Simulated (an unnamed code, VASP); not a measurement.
**One calculation of Al2Cu, two programs**

File INCAR:

```
ALGO = Fast
EDIFF = 1E-6
EDIFFG = -0.01
ENCUT = 600
GGA = PE
IBRION = 2
ISIF = 3
ISMEAR = 0
LASPH = T
LCHARG = F
LREAL = F
LWAVE = F
NELM = 100
NSW = 100
PREC = Accurate
SIGMA = 0.1
```

Contents of KPOINTS:

```
k-points
0
Gamma
  12 12 16
```

File POSCAR:

```
Al2Cu
1.0
    4.5554876834      0.0000000000      0.0000000000
   -2.2777438417      3.9451680605      0.0000000000
    0.0000000000      0.0000000000      2.6048763603
Al Cu
2 1
Direct
    0.3333333333      0.6666666667      0.5000000000
    0.6666666667      0.3333333333      0.5000000000
    0.0000000000      0.0000000000      0.0000000000
```

Input for the unnamed code:

```yaml
crystal:
  lattice:
    - [4.5554876834, 0.0, 0.0]
    - [-2.2777438417, 3.9451680605, 0.0]
    - [0.0, 0.0, 2.6048763603]
  atoms:
    - { symbol: Al, position: [0.3333333333, 0.6666666667, 0.5] }
    - { symbol: Al, position: [0.6666666667, 0.3333333333, 0.5] }
    - { symbol: Cu, position: [0.0, 0.0, 0.0] }
basis:
  ecutwfc: 420
kpoints:
  mp_grid: { grid: [12, 12, 16] }
hamiltonian:
  xc: pbe
scf:
  occupations: { method: gaussian, width: 0.1 }
output:
  forces: true
  stress: true
  eigenvalues: true
relax:
  adjacent_minimum: "off"
  f_tol: 0.01
  max_steps: 80
  cell: { stress_tol: 0.05 }
```

Alike in both runs: task relaxation of cell and atoms; functional PBE; k mesh 12 × 12 × 16; occupations gaussian, width 0.1 eV; no spin polarisation.

```csv
,VASP,unnamed code
version,VASP 6.6.1,unnamed code
potentials or method,"VASP PAW PBE potentials, release 64 (Al, Cu)","scalar-relativistic, plane waves, PAW"
plane-wave cutoff (eV),600,420
valence electrons in the cell,17,25
```

|  | VASP | unnamed code | unnamed code less VASP |
| --- | --- | --- | --- |
| gap on the k mesh at the Fermi level, each at its own relaxed structure (eV) | none | none | - |
| relaxed volume (Å³/atom) | 15.72 | 15.68 | -0.034 |
| relaxed length of the cell vector where the two differ most in proportion (Å) | 2.670 | 2.667 | -0.0027 |

A gap of «none» marks a metal or a gap that the smearing closes. VASP's potentials hold 17 valence electrons a cell and the unnamed code's 25, so a difference there can come from the potentials and not from the codes.
